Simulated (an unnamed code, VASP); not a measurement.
# P: VASP beside the unnamed code

INCAR

```
SYSTEM = P
PREC = Accurate
ENCUT = 500
EDIFF = 1E-6
ISMEAR = 0
SIGMA = 0.1
LREAL = .FALSE.
LASPH = .TRUE.
NELM = 120
ALGO = Normal
ISIF = 2
LWAVE = .FALSE.
LCHARG = .FALSE.
GGA = PE
NBANDS = 8
GGA_COMPAT = .FALSE.
```

File KPOINTS:

```
regular mesh
0
G
  18 18 18
  0 0 0
```

File POSCAR:

```
P
1.0
    0.0000000000      1.9809827109      1.9809827109
    1.9809827109      0.0000000000      1.9809827109
    1.9809827109      1.9809827109      0.0000000000
P
1
Direct
    0.0000000000      0.0000000000      0.0000000000
```

Input for the unnamed code:

```yaml
crystal:
  lattice:
    - [0.0, 1.9809827109, 1.9809827109]
    - [1.9809827109, 0.0, 1.9809827109]
    - [1.9809827109, 1.9809827109, 0.0]
  atoms:
    - { symbol: P, position: [0.0, 0.0, 0.0] }
basis:
  ecutwfc: 420
kpoints:
  mp_grid: { grid: [18, 18, 18] }
hamiltonian:
  xc: pbe
scf:
  occupations: { method: gaussian, width: 0.1 }
output:
  forces: true
  stress: true
  eigenvalues: true
```

Alike in both runs: task single point; functional PBE; k mesh 18 × 18 × 18; occupations gaussian, width 0.1 eV; no spin polarisation.

|  | VASP | unnamed code |
| --- | --- | --- |
| version | VASP 6.6.1 | unnamed code |
| potentials or method | VASP PAW PBE potentials, release 64 (P) | scalar-relativistic, plane waves, PAW |
| plane-wave cutoff (eV) | 500 | 420 |
| valence electrons in the cell | 5 | 5 |

The unnamed code gave:

* gap on the k mesh at the Fermi level (eV): none
* pressure (GPa): -5.5

**Question.** Estimate VASP's values.

**Answer.** gap on the k mesh at the Fermi level (eV): none; pressure (GPa): -5.7.

A gap of «none» marks a metal or a gap that the smearing closes.
